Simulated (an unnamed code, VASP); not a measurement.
## Two plane-wave programs on YbB2

```
CELL_PARAMETERS angstrom
3.25030 0.00000 0.00000
-1.62515 2.81484 0.00000
0.00000 0.00000 3.73150
ATOMIC_POSITIONS crystal
Yb 0.00000 0.00000 0.00000
B 0.33333 0.66667 0.50000
B 0.66667 0.33333 0.50000
```

Alike in both runs: task single point; functional PBE; k mesh 6 × 6 × 6; occupations gaussian, width 0.1 eV; no spin polarisation.

|  | VASP | unnamed code |
| --- | --- | --- |
| version | VASP 6.6.1 | unnamed code |
| potentials or method | VASP PAW PBE potentials, release 64 (Yb, B) | scalar-relativistic, plane waves, PAW |
| plane-wave cutoff (eV) | 520 | 420 |
| valence electrons in the cell | 30 | 30 |

```tsv
	VASP	unnamed code	unnamed code less VASP
gap on the k mesh at the Fermi level (eV)	none	none	-
pressure (GPa)	4.1	2.3	-1.77
traceless stress, the component that is largest in VASP (GPa)	5.39	5.23	-0.154
```

A gap of «none» marks a metal or a gap that the smearing closes.

The k mesh is coarse, so the values compare programs but aren't converged. Spin-orbit coupling is off throughout.

Run times:

|  | VASP | unnamed code |
| --- | --- | --- |
| wall time | not given | 2.2 s |
| run on | 1 core | 1 thread |
| processor | AMD EPYC 9R45 (Zen 5) | Intel Xeon Platinum 8259CL (Skylake/Cascade Lake) |
| launch command | `mpirun -np 1 vasp_std > vasp.out` | `dft run input.yaml --threads 1 --pin off --max-ram 3072MiB --backend cpu --events-out ev --progress --plain --runs-dir out` |

Each time is that of a single run on a host shared with other jobs, which can slow it. A run may also have computed things that aren't shown. The unnamed code was a development build.
